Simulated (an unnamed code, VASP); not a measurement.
**One calculation of SiC, two programs**

The input POSCAR:

```
SiC
1.0
    4.3562899640      0.0000000000      0.0000000000
    0.0000000000     -4.3562899640      0.0000000000
    0.0000000000      0.0000000000     -4.3562899640
Si C
4 4
Direct
    0.0053013025      0.0053013025      0.0053013025
    0.5000000000      0.5000000000      0.0000000000
    0.5000000000      0.0000000000      0.5000000000
    0.0000000000      0.5000000000      0.5000000000
    0.7500000000      0.7500000000      0.7500000000
    0.2500000000      0.2500000000      0.7500000000
    0.2500000000      0.7500000000      0.2500000000
    0.7500000000      0.2500000000      0.2500000000
```

The input INCAR.step1:

```
SYSTEM = SiC
PREC = Accurate
ENCUT = 520
ISMEAR = 0
SIGMA = 0.05
LREAL = .False.
LASPH = .True.
NELM = 100
NBANDS = 26
GGA = PE
ALGO = Normal
EDIFF = 1E-4
LWAVE = .True.
LCHARG = .False.
```

Contents of INCAR.step2:

```
SYSTEM = SiC
PREC = Accurate
ENCUT = 520
EDIFF = 1E-6
ISMEAR = 0
SIGMA = 0.05
LREAL = .False.
LASPH = .True.
NELM = 100
ALGO = Normal
ISIF = 2
LWAVE = .False.
LCHARG = .True.
METAGGA = R2SCAN
LMIXTAU = .True.
LELF = .True.
LVHAR = .True.
NBANDS = 26
ISTART = 1
```

Contents of KPOINTS:

```
Automatic mesh
0
Gamma
  6 6 6
  0 0 0
```

Input for the unnamed code:

```yaml
crystal:
  lattice:
    - [4.356289964, 0.0, 0.0]
    - [0.0, -4.356289964, 0.0]
    - [0.0, 0.0, -4.356289964]
  atoms:
    - { symbol: Si, position: [0.0053013025, 0.0053013025, 0.0053013025] }
    - { symbol: Si, position: [0.5, 0.5, 0.0] }
    - { symbol: Si, position: [0.5, 0.0, 0.5] }
    - { symbol: Si, position: [0.0, 0.5, 0.5] }
    - { symbol: C, position: [0.75, 0.75, 0.75] }
    - { symbol: C, position: [0.25, 0.25, 0.75] }
    - { symbol: C, position: [0.25, 0.75, 0.25] }
    - { symbol: C, position: [0.75, 0.25, 0.25] }
basis:
  ecutwfc: 500
kpoints:
  mp_grid: { grid: [6, 6, 6] }
hamiltonian:
  xc: r2scan
scf:
  occupations: { method: gaussian, width: 0.05 }
output:
  forces: true
  stress: true
  eigenvalues: true
```

Alike in both runs: task single point; functional r2SCAN; k mesh 6 × 6 × 6; occupations gaussian, width 0.05 eV; no spin polarisation.

|  | VASP | unnamed code |
| --- | --- | --- |
| version | VASP 6.6.1 | unnamed code |
| potentials or method | VASP PAW PBE potentials, release 64 (Si, C) | scalar-relativistic, plane waves, PAW |
| plane-wave cutoff (eV) | 520 | 500 |
| valence electrons in the cell | 32 | 32 |

```tsv
	VASP	unnamed code	unnamed code less VASP
gap on the k mesh at the Fermi level (eV)	1.53	1.52	-0.011
least direct gap on the mesh (eV)	1.53	1.52	-0.011
pressure (GPa)	-0.1	0.1	+0.19
traceless stress, the component that is largest in VASP (GPa)	0.30	0.30	+0.003
rms of the force components (eV/Å)	0.237	0.238	+0.0005
```

VASP's potentials were made for PBE, not for r2SCAN. Atom by atom the forces differ by 0.001 eV/Å (rms over components). The functional is the same, so the differences come from potentials, cutoffs and numerics.

Run times:

|  | unnamed code | VASP |
| --- | --- | --- |
| wall time | 15 s | not given |
| run on | 1 thread | 1 core |
| processor | Intel Xeon Platinum 8259CL (Skylake/Cascade Lake) | Intel Xeon 6975P-C (Granite Rapids) |
| launch command | `dft run input.yaml --threads 1 --pin off --max-ram 2560MiB --backend cpu --events-out ev --progress --plain --runs-dir out` | `mpirun -np 1 vasp_std > vasp.out` |

Each run was timed once on a shared host, so it is rough. A run may also have computed things that aren't shown. The unnamed code was a development build.
